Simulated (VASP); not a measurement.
# CdAgF4 (P4/mmm) in VASP: single point with PBE

Aim: the single point of CdAgF4 with PBE.

Everything below comes from runs of VASP 6.6.1. Logs are shortened: lines on timing, memory, paths and dates and some standing lists are left out, and cuts for length are marked.

### 1 The cell of the first run

Symmetry: P4/mmm, No. 123, tetragonal system. The conventional cell has a = 3.746 Å, b = 3.746 Å, c = 5.297 Å, α = 90.00°, β = 90.00°, γ = 90.00°. Cd (site symmetry 4/mmm) has 8 F at 2.29 Å within 3.0 Å. Ag (site symmetry 4/mmm) has 8 F at 2.29 Å within 3.0 Å. Within 3.0 Å of F (site symmetry 2mm) lie 2 Cd at 2.29 Å and 2 Ag at 2.29 Å and 6 F at 2.65 Å.

### 2 Single point, PBE

INCAR reads:

```
PREC = Accurate ; ENCUT = 600
EDIFF = 1E-6 ; ISMEAR = 0
SIGMA = 0.1 ; LREAL = False
LASPH = True ; NELM = 120
ALGO = Normal ; ISIF = 2
LWAVE = False ; LCHARG = True
GGA = PE ; LELF = True
LVHAR = True ; NBANDS = 34
GGA_COMPAT = False
```

KPOINTS reads:

```
Automatic mesh
0
Gamma
  4 4 4
```

POSCAR reads:

```
CdAgF4
1.0
    3.7456028300      0.0000000000      0.0000000000
    0.0000000000      3.7456028300      0.0000000000
    0.0000000000      0.0000000000      5.2970823200
Cd Ag F
1 1 4
Direct
    0.0000000000      0.0000000000      0.0000000000
    0.5000000000      0.5000000000      0.5000000000
    0.5000000000      0.0000000000      0.2500000000
    0.0000000000      0.5000000000      0.7500000000
    0.5000000000      0.0000000000      0.7500000000
    0.0000000000      0.5000000000      0.2500000000
```

Potentials or basis: VASP PAW PBE potentials, release 64 (Cd, Ag, F).

The run is started by

```sh
cat potpaw_PBE.64/Cd/POTCAR potpaw_PBE.64/Ag/POTCAR potpaw_PBE.64/F/POTCAR > POTCAR
mpirun -np 1 vasp_std > vasp.out
```

OUTCAR:

```text
PREC = Accurate
   ENCUT = 600
   EDIFF = 1E-6
   ISMEAR = 0
   LREAL = False
   LASPH = True
   NELM = 120
   ISIF = 2
   GGA = PE

 ion  position               nearest neighbor table
   1  0.000  0.000  0.000-   3 2.29   4 2.29   5 2.29   6 2.29   4 2.29   6 2.29   3 2.29   5 2.29

   2  0.500  0.500  0.500-   3 2.29   4 2.29   5 2.29   6 2.29   3 2.29   5 2.29   4 2.29   6 2.29

   3  0.500  0.000  0.250-   1 2.29   2 2.29   2 2.29   1 2.29
   4  0.000  0.500  0.750-   1 2.29   2 2.29   1 2.29   2 2.29
   5  0.500  0.000  0.750-   1 2.29   2 2.29   2 2.29   1 2.29
   6  0.000  0.500  0.250-   1 2.29   2 2.29   1 2.29   2 2.29

  LATTYP: Found a simple tetragonal cell.
 ALAT       =     3.7456028300
 C/A-ratio  =     1.4142135620

  Lattice vectors:

 A1 = (   3.7456028300,   0.0000000000,   0.0000000000)
 A2 = (   0.0000000000,   3.7456028300,   0.0000000000)
 A3 = (   0.0000000000,   0.0000000000,   5.2970823200)

Analysis of symmetry for initial positions (statically):
=====================================================================
 Subroutine PRICEL returns:
 Original cell was already a primitive cell.

 Routine SETGRP: Setting up the symmetry group for a
 simple tetragonal supercell.

 Subroutine GETGRP returns: Found 16 space group operations
 (whereof 16 operations were pure point group operations)
 out of a pool of 16 trial point group operations.

The static configuration has the point symmetry D_4h.

Analysis of symmetry for dynamics (positions and initial velocities):
=====================================================================
 Subroutine PRICEL returns:
 Original cell was already a primitive cell.

 Routine SETGRP: Setting up the symmetry group for a
 simple tetragonal supercell.

 Subroutine GETGRP returns: Found 16 space group operations
 (whereof 16 operations were pure point group operations)
 out of a pool of 16 trial point group operations.

The dynamic configuration has the point symmetry D_4h.

 Subroutine INISYM returns: Found 16 space group operations
 (whereof 16 operations are pure point group operations),
 and found     1 'primitive' translations

----------------------------------------------------------------------------------------

                                     Primitive cell

  volume of cell :      74.3156

  direct lattice vectors                    reciprocal lattice vectors
     3.745602830  0.000000000  0.000000000     0.266979721  0.000000000  0.000000000
     0.000000000  3.745602830  0.000000000     0.000000000  0.266979721  0.000000000
     0.000000000  0.000000000  5.297082320     0.000000000  0.000000000  0.188783171

  length of vectors
     3.745602830  3.745602830  5.297082320     0.266979721  0.266979721  0.188783171

  position of ions in fractional coordinates (direct lattice)
     0.000000000  0.000000000  0.000000000
     0.500000000  0.500000000  0.500000000
     0.500000000  0.000000000  0.250000000
     0.000000000  0.500000000  0.750000000
     0.500000000  0.000000000  0.750000000
     0.000000000  0.500000000  0.250000000

  ion indices of the primitive-cell ions
   primitive index   ion index
                 1           1
                 2           2
                 3           3
                 4           4
                 5           5
                 6           6

----------------------------------------------------------------------------------------

 KPOINTS: Automatic mesh

Automatic generation of k-mesh.
 Grid dimensions read from file:
 generate k-points for:    4    4    4

 Generating k-lattice:

  Cartesian coordinates                     Fractional coordinates (reciprocal lattice)
     0.066744930  0.000000000  0.000000000     0.250000000  0.000000000  0.000000000
     0.000000000  0.066744930  0.000000000     0.000000000  0.250000000  0.000000000
     0.000000000  0.000000000  0.047195793     0.000000000  0.000000000  0.250000000

  Length of vectors
     0.066744930  0.066744930  0.047195793

  Shift w.r.t. Gamma in fractional coordinates (k-lattice)
     0.000000000  0.000000000  0.000000000

 Subroutine IBZKPT returns following result:
 ===========================================

 Found     18 irreducible k-points:

 Following reciprocal coordinates:
            Coordinates               Weight
  0.000000  0.000000  0.000000      1.000000
  0.250000  0.000000  0.000000      4.000000
  0.500000  0.000000  0.000000      2.000000
  0.250000  0.250000  0.000000      4.000000
  0.500000  0.250000  0.000000      4.000000
  0.500000  0.500000  0.000000      1.000000
[... 10 lines left out ...]
  0.500000  0.250000  0.500000      4.000000
  0.500000  0.500000  0.500000      1.000000
   k-points           NKPTS =     18   k-points in BZ     NKDIM =     18   number of bands    NBANDS=     34
   number of dos      NEDOS =    301   number of ions     NIONS =      6
   total plane-waves  NPLWV =  37800
   dimension x,y,z NGX =    30 NGY =   30 NGZ =   42
   dimension x,y,z NGXF=    60 NGYF=   60 NGZF=   84
   ions per type =               1   1   4
   NGX,Y,Z   is equivalent  to a cutoff of  13.32, 13.32, 13.18 a.u.
   NGXF,Y,Z  is equivalent  to a cutoff of  26.63, 26.63, 26.36 a.u.
 SYSTEM =  unknown system
   PREC   = accura    normal or accurate (medium, high low for compatibility)
   ISTART =      0    job   : 0-new  1-cont  2-samecut
   ICHARG =      2    charge: 1-file 2-atom 10-const
   ISPIN  =      1    spin polarized calculation?
   LNONCOLLINEAR =      F non collinear calculations
   LSORBIT =      F    spin-orbit coupling
   LASPH  =      T    aspherical Exc in radial PAW
   ENCUT  =  600.0 eV  44.10 Ry    6.64 a.u.   7.48  7.48 10.58*2*pi/ulx,y,z
   NELM   =    120;   NELMIN=  2; NELMDL= -5     # of ELM steps
   EDIFF  = 0.1E-05   stopping-criterion for ELM
   LREAL  =      F    real-space projection
   EDIFFG = 0.1E-04   stopping-criterion for IOM
   NSW    =      0    number of steps for IOM
   IBRION =     -1    ionic relax: 0-MD 1-quasi-New 2-CG
   NFREE  =      0    steps in history (QN), initial steepest desc. (CG)
   ISIF   =      2    stress and relaxation
   ISYM   =      2    0-nonsym 1-usesym 2-fastsym
   POTIM  = 0.5000    time-step for ionic-motion
   TEBEG  =    0.0;   TEEND  =   0.0 temperature during run
   PSTRESS=    0.0 pullay stress
   NELECT =      51.0000    total number of electrons
   NUPDOWN=      -1.0000    fix difference up-down
   EMIN   =  10.00;   EMAX   =-10.00  energy-range for DOS
   EFERMI =   0.00;   METHOD = LEGACY
   ISMEAR =     0;   SIGMA  =   0.10  broadening in eV -4-tet -1-fermi 0-gaus
   EFERMI_NEDOS =   21; number of points for ismear=-14 and -15
   IALGO  =     38    algorithm
   IMIX   =      4    mixing-type and parameters
     AMIX     =   0.40;   BMIX     =  1.00
     AMIX_MAG =   1.60;   BMIX_MAG =  1.00
  volume/ion in A,a.u.               =      12.39        83.58
  Fermi-wavevector in a.u.,A,eV,Ry     =   1.444014  2.728791 28.370560  2.085177
  Thomas-Fermi vector in A             =   2.562357
   LORBIT       =      0    0 simple, 1 ext, 2 COOP (PROOUT), +10 PAW based schemes
   GGA     = PE    functional components
   LHFCALC =     F    Hartree Fock is set to
   AEXX    =    0.0000 exact exchange contribution
   IVDW    =     0    specifies the selected vdW correction
   LEPSILON=     F    determine dielectric tensor
   LRPA    =     F    only Hartree local field effects (RPA)
 non-spin polarized calculation
 Gauss-broadening in eV      SIGMA  =   0.10
  energy-cutoff  :      600.00
  volume of cell :       74.32
 maximum number of plane-waves:      2497
 NGX is ok and might be reduce to    30

 number of electron      51.0000043 magnetization

 Free energy of the ion-electron system (eV)
  ---------------------------------------------------
  ext. energy  EPLUGINS =         0.00000000
  ---------------------------------------------------
  free energy    TOTEN  =       -19.84691692 eV

  energy without entropy =      -19.80786396  energy(sigma->0) =      -19.82739044

 E-fermi :   1.2272     XC(G=0): -10.7035

 val. band max:        1.2238307987   @ k =   0.5000   0.5000   0.5000
 cond. band min:       1.2333325890   @ k =   0.5000   0.0000   0.5000
 fundamental gap:      0.0095017902
 Fermi energy:         1.2272176859

 k-point     1 :       0.0000    0.0000    0.0000
  band No.  band energies     occupation
      1     -20.9585      2.00000
      2     -20.4421      2.00000
      3     -20.1556      2.00000
      4     -19.7469      2.00000
      5      -5.3079      2.00000
      6      -5.3079      2.00000
[... 26 lines left out ...]
     33      13.7184      0.00000
     34      15.5295      0.00000

 k-point     2 :       0.2500    0.0000    0.0000
  band No.  band energies     occupation
      1     -20.8194      2.00000
      2     -20.3593      2.00000
      3     -20.2480      2.00000
      4     -19.8702      2.00000
      5      -5.1937      2.00000
      6      -5.1777      2.00000
[... 26 lines left out ...]
     33      14.1895      0.00000
     34      15.5295      0.00000

 k-point     3 :       0.5000    0.0000    0.0000
  band No.  band energies     occupation
      1     -20.5131      2.00000
      2     -20.5076      2.00000
      3     -20.1375      2.00000
      4     -20.1321      2.00000
      5      -5.2121      2.00000
      6      -5.0644      2.00000
[... 26 lines left out ...]
     33      15.0679      0.00000
     34      16.4008      0.00000

 k-point     4 :       0.2500    0.2500    0.0000
  band No.  band energies     occupation
      1     -20.7084      2.00000
      2     -20.3026      2.00000
      3     -20.3012      2.00000
      4     -19.9582      2.00000
      5      -4.9616      2.00000
      6      -4.9488      2.00000
[... 26 lines left out ...]
     33      14.6469      0.00000
     34      14.7566      0.00000

 k-point     5 :       0.5000    0.2500    0.0000
  band No.  band energies     occupation
      1     -20.4772      2.00000
      2     -20.4744      2.00000
      3     -20.1473      2.00000
      4     -20.1446      2.00000
      5      -4.9591      2.00000
      6      -4.9073      2.00000
[... 399 lines left out ...]
 k-point    16 :       0.2500    0.2500    0.5000
  band No.  band energies     occupation
      1     -20.5214      2.00000
      2     -20.5006      2.00000
      3     -20.1439      2.00000
      4     -20.1241      2.00000
      5      -5.0514      2.00000
      6      -4.7802      2.00000
[... 26 lines left out ...]
     33      15.5837      0.00000
     34      15.7213      0.00000

 k-point    17 :       0.5000    0.2500    0.5000
  band No.  band energies     occupation
      1     -20.3450      2.00000
      2     -20.3275      2.00000
      3     -20.3018      2.00000
      4     -20.2845      2.00000
      5      -4.8949      2.00000
      6      -4.8277      2.00000
[... 26 lines left out ...]
     33      14.6432      0.00000
     34      15.2684      0.00000

 k-point    18 :       0.5000    0.5000    0.5000
  band No.  band energies     occupation
      1     -20.3092      2.00000
      2     -20.3092      2.00000
      3     -20.2947      2.00000
      4     -20.2947      2.00000
      5      -5.0090      2.00000
      6      -4.6308      2.00000
[... 26 lines left out ...]
     33      13.1539      0.00000
     34      13.1539      0.00000

------------------------ aborting loop because EDIFF is reached ----------------------------------------

  FORCE on cell =-STRESS in cart. coord.  units (eV):
  Direction    XX          YY          ZZ          XY          YZ          ZX
  --------------------------------------------------------------------------------------
  -------------------------------------------------------------------------------------
  Total        5.5820591      5.5820591      4.9152766      0.0000000      0.0000000      0.0000000
  in kB      120.3441107    120.3441107    105.9688873      0.0000000      0.0000000      0.0000000
  external PRESSURE =     115.5523696 kB  Pullay stress =       0.0000000 kB

 VOLUME and BASIS-vectors are now :
 -----------------------------------------------------------------------------
  energy-cutoff  :      600.00
  volume of cell :       74.32
      direct lattice vectors                 reciprocal lattice vectors
     3.745602830  0.000000000  0.000000000     0.266979721  0.000000000  0.000000000
     0.000000000  3.745602830  0.000000000     0.000000000  0.266979721  0.000000000
     0.000000000  0.000000000  5.297082320     0.000000000  0.000000000  0.188783171

 POSITION                                       TOTAL-FORCE (eV/Angst)
 -----------------------------------------------------------------------------------
      0.00000      0.00000      0.00000         0.000000      0.000000      0.000000
      1.87280      1.87280      2.64854         0.000000      0.000000      0.000000
      1.87280      0.00000      1.32427         0.000000      0.000000      0.140723
      0.00000      1.87280      3.97281        -0.000000     -0.000000     -0.140723
      1.87280      0.00000      3.97281         0.000000      0.000000     -0.140723
      0.00000      1.87280      1.32427         0.000000     -0.000000      0.140723
 -----------------------------------------------------------------------------------
    total drift:                                0.000000      0.000000      0.000000

  FREE ENERGIE OF THE ION-ELECTRON SYSTEM (eV)
  ---------------------------------------------------
  free  energy   TOTEN  =       -19.8469169224 eV

  energy  without entropy=      -19.8078639605  energy(sigma->0) =      -19.82739044
```

It took 89 s on 1 thread of Intel Xeon 8481C, shared host; peak memory 0.21 GiB.

What came out:

```
Free energy            : -19.8469 eV
Pressure               : 11.6 GPa
Largest force          : 0.141 eV/Å
Band gap on the k mesh : zero (an odd number of electrons rules out a gap without spin polarisation)
```

Forces on the atoms (eV/Å):
```
Cd   0.000  0.000  0.000
Ag   0.000  0.000  0.000
F    0.000  0.000  0.141
F    0.000  0.000 -0.141
F    0.000  0.000 -0.141
F    0.000  0.000  0.141
```

Caveat: the k points lie up to 0.42 Å⁻¹ apart, too coarse for converged energies and pressures of a metal; an odd number of electrons without spin polarisation forces a metal; a magnetic or distorted state may lie lower.
